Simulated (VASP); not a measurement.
The system is Au.

```xyz
2
Lattice="2.9000 0.0000 0.0000 -1.4500 2.5115 0.0000 0.0000 0.0000 4.8800" Properties=species:S:1:pos:R:3 pbc="T T T"
Au    1.4500    0.8372    1.2200
Au    0.0000    1.6743    3.6600
```

This isn't the form of Au at room conditions, which is fcc.

* Program: VASP 6.6.1
* Task: relaxation of cell and atoms
* Functional: B3LYP
* Potentials or basis: VASP PAW PBE potentials, release 64 (Au)
* Cutoff: 600 eV
* k mesh: 6 × 6 × 3
* Occupations: fermi-dirac, width 0.05 eV
* Spin: no spin polarisation

At the start: pressure 10.6 GPa; volume 17.77 Å³/atom.

Task: How do energy, volume and symmetry change on relaxing?

Result: Over 7 steps the energy falls by 67.9 meV/atom and the volume is 19.35 Å³/atom (+8.9 %); space group P6_3/mmc (No. 194, to 0.1 Å) before and after.

The path:
```csv
step,energy change (eV),largest force (eV/Å),pressure (GPa),volume (Å³)
1,0.0000,0.0000,10.58,35.54
2,-0.0383,0.0000,-7.29,41.90
3,-0.1087,0.0000,-1.07,38.77
4,-0.1317,0.0000,-0.19,38.60
5,-0.1355,0.0000,0.58,38.49
6,-0.1357,0.0000,-0.38,38.86
7,-0.1359,0.0000,0.00,38.71
```

Final structure:
```
CELL_PARAMETERS angstrom
2.90586 0.00000 0.00000
-1.45293 2.51655 0.00000
0.00000 0.00000 5.29318
ATOMIC_POSITIONS crystal
Au 0.66667 0.33333 0.25000
Au 0.33333 0.66667 0.75000
```

Caveat: the k points lie up to 0.42 Å⁻¹ apart in the final cell, too coarse for converged energies and pressures of a metal; the PAW data sets were made with another functional, which shifts forces and pressure a little.

The B3LYP cell relaxation behind this (2 atoms in its input) took 2.2 h of wall time on one MPI rank of Intel Xeon 6975P-C (Granite Rapids). Launch command: `mpirun -np 1 vasp_std > vasp.out`. The host was shared, so the time is rough.
